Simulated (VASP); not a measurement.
# SiS2 (I-42d) in VASP: further runs

The runs below take SiS2 through single point, with PBEsol, LDA, r2SCAN.

Program: VASP 6.6.1. These are calculated values, not measurements. Logs are shortened: lines on timing, memory, paths and dates and some standing lists are left out, and cuts for length are marked.

## 1. The cell of the first run

It takes space group I-42d (No. 122, tetragonal). Conventional cell: a = 5.559 Å, b = 5.559 Å, c = 8.674 Å, α = 90.00°, β = 90.00°, γ = 90.00°. S (site symmetry 2) has 2 Si at 2.14 Å within 2.8 Å. Within 2.8 Å of Si (site symmetry -4) lie 4 S at 2.14 Å.

## 2. Single point, PBEsol

File INCAR:

```
ALGO = Normal
EDIFF = 1E-6
ENCUT = 500
GGA = PS
GGA_COMPAT = False
ISIF = 2
ISMEAR = 0
LASPH = True
LCHARG = False
LREAL = False
LWAVE = False
NBANDS = 25
NELM = 120
PREC = Accurate
SIGMA = 0.01
```

File KPOINTS:

```
k-points
0
Gamma
  4 4 4
```

File POSCAR:

```
SiS2
1.0
   -2.7796146958      2.7796146958      4.3369798791
    2.7796146958     -2.7796146958      4.3369798791
    2.7796146958      2.7796146958     -4.3369798791
S Si
4 2
Direct
    0.6579888700      0.6250000000      0.5329888700
    0.3750000000      0.9079888700      0.0329888700
    0.8750000000      0.3420111300      0.9670111300
    0.0920111300      0.1250000000      0.4670111300
    0.0000000000      0.0000000000      0.0000000000
    0.7500000000      0.2500000000      0.5000000000
```

Potentials or basis: VASP PAW PBE potentials, release 64 (S, Si).

On the command line:

```sh
> cat potpaw_PBE.64/S/POTCAR potpaw_PBE.64/Si/POTCAR > POTCAR
> mpirun -np 1 vasp_std > vasp.out
```

OUTCAR:

```text
EDIFF = 1E-6
   ENCUT = 500
   GGA = PS
   ISIF = 2
   ISMEAR = 0
   LASPH = True
   LREAL = False
   NELM = 120
   PREC = Accurate

 ion  position               nearest neighbor table
   1  0.658  0.625  0.533-   5 2.14   6 2.14
   2  0.375  0.908  0.033-   5 2.14   6 2.14
   3  0.875  0.342  0.967-   5 2.14   6 2.14
   4  0.092  0.125  0.467-   5 2.14   6 2.14
   5  0.000  0.000  0.000-   1 2.14   2 2.14   3 2.14   4 2.14
   6  0.750  0.250  0.500-   1 2.14   2 2.14   3 2.14   4 2.14

  LATTYP: Found a body centered tetragonal cell.
 ALAT       =     5.5592293916
 C/A-ratio  =     1.5602809575

  Lattice vectors:

 A1 = (  -2.7796146958,   2.7796146958,   4.3369798791)
 A2 = (   2.7796146958,  -2.7796146958,   4.3369798791)
 A3 = (   2.7796146958,   2.7796146958,  -4.3369798791)

Analysis of symmetry for initial positions (statically):
=====================================================================
 Subroutine PRICEL returns:
 Original cell was already a primitive cell.

 Routine SETGRP: Setting up the symmetry group for a
 body centered tetragonal supercell.

 Subroutine GETGRP returns: Found  8 space group operations
 (whereof  4 operations were pure point group operations)
 out of a pool of 16 trial point group operations.

The static configuration has the point symmetry S_4 .
 The point group associated with its full space group is D_2d.

Analysis of symmetry for dynamics (positions and initial velocities):
=====================================================================
 Subroutine PRICEL returns:
 Original cell was already a primitive cell.

 Routine SETGRP: Setting up the symmetry group for a
 body centered tetragonal supercell.

 Subroutine GETGRP returns: Found  8 space group operations
 (whereof  4 operations were pure point group operations)
 out of a pool of 16 trial point group operations.

The dynamic configuration has the point symmetry S_4 .
 The point group associated with its full space group is D_2d.

 Subroutine INISYM returns: Found  8 space group operations
 (whereof  4 operations are pure point group operations),
 and found     1 'primitive' translations

----------------------------------------------------------------------------------------

                                     Primitive cell

  volume of cell :     134.0345

  direct lattice vectors                    reciprocal lattice vectors
    -2.779614696  2.779614696  4.336979879     0.000000000  0.179881046  0.115287600
     2.779614696 -2.779614696  4.336979879     0.179881046  0.000000000  0.115287600
     2.779614696  2.779614696 -4.336979879     0.179881046  0.179881046  0.000000000

  length of vectors
     5.853367423  5.853367423  5.853367423     0.213654912  0.213654912  0.254390215

  position of ions in fractional coordinates (direct lattice)
     0.657988870  0.625000000  0.532988870
     0.375000000  0.907988870  0.032988870
     0.875000000  0.342011130  0.967011130
     0.092011130  0.125000000  0.467011130
     0.000000000  0.000000000  0.000000000
     0.750000000  0.250000000  0.500000000

  ion indices of the primitive-cell ions
   primitive index   ion index
                 1           1
                 2           2
                 3           3
                 4           4
                 5           5
                 6           6

----------------------------------------------------------------------------------------

 KPOINTS: k-points

Automatic generation of k-mesh.
 Grid dimensions read from file:
 generate k-points for:    4    4    4

 Generating k-lattice:

  Cartesian coordinates                     Fractional coordinates (reciprocal lattice)
     0.000000000  0.044970262  0.028821900     0.250000000  0.000000000  0.000000000
     0.044970262  0.000000000  0.028821900     0.000000000  0.250000000  0.000000000
     0.044970262  0.044970262  0.000000000     0.000000000  0.000000000  0.250000000

  Length of vectors
     0.053413728  0.053413728  0.063597554

  Shift w.r.t. Gamma in fractional coordinates (k-lattice)
     0.000000000  0.000000000  0.000000000

 Subroutine IBZKPT returns following result:
 ===========================================

 Found     13 irreducible k-points:

 Following reciprocal coordinates:
            Coordinates               Weight
  0.000000  0.000000  0.000000      1.000000
  0.250000  0.000000 -0.000000      8.000000
  0.500000  0.000000 -0.000000      4.000000
  0.250000  0.250000 -0.000000      8.000000
  0.500000  0.250000 -0.000000     16.000000
 -0.250000  0.250000  0.000000      4.000000
  0.500000  0.500000 -0.000000      2.000000
  0.250000  0.250000  0.250000      2.000000
 -0.250000  0.250000  0.250000      4.000000
  0.500000  0.500000  0.250000      4.000000
 -0.250000  0.500000  0.250000      8.000000
 -0.250000 -0.250000  0.250000      2.000000
  0.500000  0.500000  0.500000      1.000000
   k-points           NKPTS =     13   k-points in BZ     NKDIM =     13   number of bands    NBANDS=     25
   number of dos      NEDOS =    301   number of ions     NIONS =      6
   total plane-waves  NPLWV = 110592
   dimension x,y,z NGX =    48 NGY =   48 NGZ =   48
   dimension x,y,z NGXF=    96 NGYF=   96 NGZF=   96
   ions per type =               4   2
   NGX,Y,Z   is equivalent  to a cutoff of  13.63, 13.63, 13.63 a.u.
   NGXF,Y,Z  is equivalent  to a cutoff of  27.27, 27.27, 27.27 a.u.
 SYSTEM =  unknown system
   PREC   = accura    normal or accurate (medium, high low for compatibility)
   ISTART =      0    job   : 0-new  1-cont  2-samecut
   ICHARG =      2    charge: 1-file 2-atom 10-const
   ISPIN  =      1    spin polarized calculation?
   LNONCOLLINEAR =      F non collinear calculations
   LSORBIT =      F    spin-orbit coupling
   LASPH  =      T    aspherical Exc in radial PAW
   ENCUT  =  500.0 eV  36.75 Ry    6.06 a.u.  10.67 10.67 10.67*2*pi/ulx,y,z
   NELM   =    120;   NELMIN=  2; NELMDL= -5     # of ELM steps
   EDIFF  = 0.1E-05   stopping-criterion for ELM
   LREAL  =      F    real-space projection
   EDIFFG = 0.1E-04   stopping-criterion for IOM
   NSW    =      0    number of steps for IOM
   IBRION =     -1    ionic relax: 0-MD 1-quasi-New 2-CG
   NFREE  =      0    steps in history (QN), initial steepest desc. (CG)
   ISIF   =      2    stress and relaxation
   ISYM   =      2    0-nonsym 1-usesym 2-fastsym
   POTIM  = 0.5000    time-step for ionic-motion
   TEBEG  =    0.0;   TEEND  =   0.0 temperature during run
   PSTRESS=    0.0 pullay stress
   NELECT =      32.0000    total number of electrons
   NUPDOWN=      -1.0000    fix difference up-down
   EMIN   =  10.00;   EMAX   =-10.00  energy-range for DOS
   EFERMI =   0.00;   METHOD = LEGACY
   ISMEAR =     0;   SIGMA  =   0.01  broadening in eV -4-tet -1-fermi 0-gaus
   EFERMI_NEDOS =   21; number of points for ismear=-14 and -15
   IALGO  =     38    algorithm
   IMIX   =      4    mixing-type and parameters
     AMIX     =   0.40;   BMIX     =  1.00
     AMIX_MAG =   1.60;   BMIX_MAG =  1.00
  volume/ion in A,a.u.               =      22.34       150.75
  Fermi-wavevector in a.u.,A,eV,Ry     =   1.015592  1.919191 14.033419  1.031427
  Thomas-Fermi vector in A             =   2.148887
   LORBIT       =      0    0 simple, 1 ext, 2 COOP (PROOUT), +10 PAW based schemes
   GGA     = PS    functional components
   LHFCALC =     F    Hartree Fock is set to
   AEXX    =    0.0000 exact exchange contribution
   IVDW    =     0    specifies the selected vdW correction
   LEPSILON=     F    determine dielectric tensor
   LRPA    =     F    only Hartree local field effects (RPA)
 non-spin polarized calculation
 Gauss-broadening in eV      SIGMA  =   0.01
  energy-cutoff  :      500.00
  volume of cell :      134.03
 maximum number of plane-waves:      3420
 NGX is ok and might be reduce to    48
   NGX = 21   NGY = 21   NGZ = 21

 number of electron      32.0000001 magnetization

 Free energy of the ion-electron system (eV)
  ---------------------------------------------------
  ext. energy  EPLUGINS =         0.00000000
  ---------------------------------------------------
  free energy    TOTEN  =       -32.94285254 eV

  energy without entropy =      -32.94285254  energy(sigma->0) =      -32.94285254

 E-fermi :   2.6006     XC(G=0):  -8.9908

 val. band max:        2.4863370758   @ k =  -0.2500   0.5000   0.2500
 cond. band min:       5.7136821743   @ k =   0.0000   0.0000   0.0000
 fundamental gap:      3.2273450985
 Fermi energy:         2.6006306399

 k-point     1 :       0.0000    0.0000    0.0000
  band No.  band energies     occupation
      1     -11.5503      2.00000
      2      -9.1772      2.00000
      3      -9.1772      2.00000
      4      -8.6815      2.00000
      5      -5.7605      2.00000
      6      -2.2586      2.00000
[... 17 lines left out ...]
     24      10.0753      0.00000
     25      10.3048      0.00000

 k-point     2 :       0.2500    0.0000   -0.0000
  band No.  band energies     occupation
      1     -11.3353      2.00000
      2      -9.4983      2.00000
      3      -9.2221      2.00000
      4      -8.8652      2.00000
      5      -5.3545      2.00000
      6      -2.6897      2.00000
[... 17 lines left out ...]
     24       9.9841      0.00000
     25      10.5547      0.00000

 k-point     3 :       0.5000    0.0000   -0.0000
  band No.  band energies     occupation
      1     -10.9928      2.00000
      2      -9.9956      2.00000
      3      -9.2433      2.00000
      4      -8.9836      2.00000
      5      -4.9499      2.00000
      6      -2.8986      2.00000
[... 244 lines left out ...]
 k-point    12 :      -0.2500   -0.2500    0.2500
  band No.  band energies     occupation
      1     -11.2647      2.00000
      2      -9.3675      2.00000
      3      -9.2311      2.00000
      4      -9.2311      2.00000
      5      -5.0730      2.00000
      6      -2.7616      2.00000
[... 17 lines left out ...]
     24      10.1598      0.00000
     25      10.1613      0.00000

 k-point    13 :       0.5000    0.5000    0.5000
  band No.  band energies     occupation
      1     -10.4646      2.00000
      2     -10.4646      2.00000
      3      -9.2830      2.00000
      4      -9.2830      2.00000
      5      -3.9190      2.00000
      6      -3.9190      2.00000
[... 17 lines left out ...]
     24       9.8110      0.00000
     25      10.5164      0.00000

------------------------ aborting loop because EDIFF is reached ----------------------------------------

  FORCE on cell =-STRESS in cart. coord.  units (eV):
  Direction    XX          YY          ZZ          XY          YZ          ZX
  --------------------------------------------------------------------------------------
  -------------------------------------------------------------------------------------
  Total        0.1787433      0.1787433     -0.3108620      0.0000000      0.0000000      0.0000000
  in kB        2.1366031      2.1366031     -3.7158793      0.0000000      0.0000000      0.0000000
  external PRESSURE =       0.1857756 kB  Pullay stress =       0.0000000 kB

 VOLUME and BASIS-vectors are now :
 -----------------------------------------------------------------------------
  energy-cutoff  :      500.00
  volume of cell :      134.03
      direct lattice vectors                 reciprocal lattice vectors
    -2.779614696  2.779614696  4.336979879     0.000000000  0.179881046  0.115287600
     2.779614696 -2.779614696  4.336979879     0.179881046  0.000000000  0.115287600
     2.779614696  2.779614696 -4.336979879     0.179881046  0.179881046  0.000000000

 POSITION                                       TOTAL-FORCE (eV/Angst)
 -----------------------------------------------------------------------------------
      1.38981      1.57320      3.25273        -0.000000     -0.169304      0.000000
      1.57320     -1.38981      5.42122        -0.169304      0.000000      0.000000
      1.20641      4.16942      1.08424         0.169304      0.000000     -0.000000
      1.38981      1.20641     -1.08424        -0.000000      0.169304     -0.000000
      0.00000      0.00000      0.00000        -0.000000      0.000000     -0.000000
     -0.00000      2.77961      2.16849        -0.000000      0.000000      0.000000
 -----------------------------------------------------------------------------------
    total drift:                               -0.000000     -0.000000     -0.000000

  FREE ENERGIE OF THE ION-ELECTRON SYSTEM (eV)
  ---------------------------------------------------
  free  energy   TOTEN  =       -32.9428525390 eV

  energy  without entropy=      -32.9428525390  energy(sigma->0) =      -32.94285254
```

It took 90 s on 1 thread of Intel Xeon 8259CL, shared host; peak memory 0.31 GiB.

Results:

```
Free energy            : -32.9429 eV
Pressure               : 0.0 GPa
Largest force          : 0.169 eV/Å
Band gap on the k mesh : 3.23 eV (least direct gap 3.23 eV)
```

Forces in eV/Å, atoms in the order of the input:
```
S    0.000 -0.169  0.000
S   -0.169  0.000  0.000
S    0.169  0.000  0.000
S    0.000  0.169  0.000
Si   0.000  0.000  0.000
Si   0.000  0.000  0.000
```

Levels at points of the mesh, in eV from the valence-band top:
| k point | band 13 | band 14 | band 15 | band 16 | band 17 | band 18 | band 19 | band 20 |
| --- | --- | --- | --- | --- | --- | --- | --- | --- |
| (0.00, 0.00, 0.00) | -1.22 | -0.36 | -0.36 | -0.01 | 3.23 | 4.28 | 4.49 | 5.75 |
| (0.50, 0.00, 0.00) | -0.89 | -0.82 | -0.18 | -0.10 | 3.86 | 4.57 | 4.67 | 5.03 |
| (0.50, 0.50, 0.00) | -0.61 | -0.61 | -0.09 | -0.09 | 3.90 | 3.90 | 4.79 | 4.79 |
| (0.50, 0.50, 0.50) | -1.74 | -1.74 | -0.03 | -0.03 | 3.62 | 3.62 | 3.73 | 3.73 |

Caveat: the PAW data sets were made with another functional, which shifts forces and pressure a little.

[end of part 1 of 2]
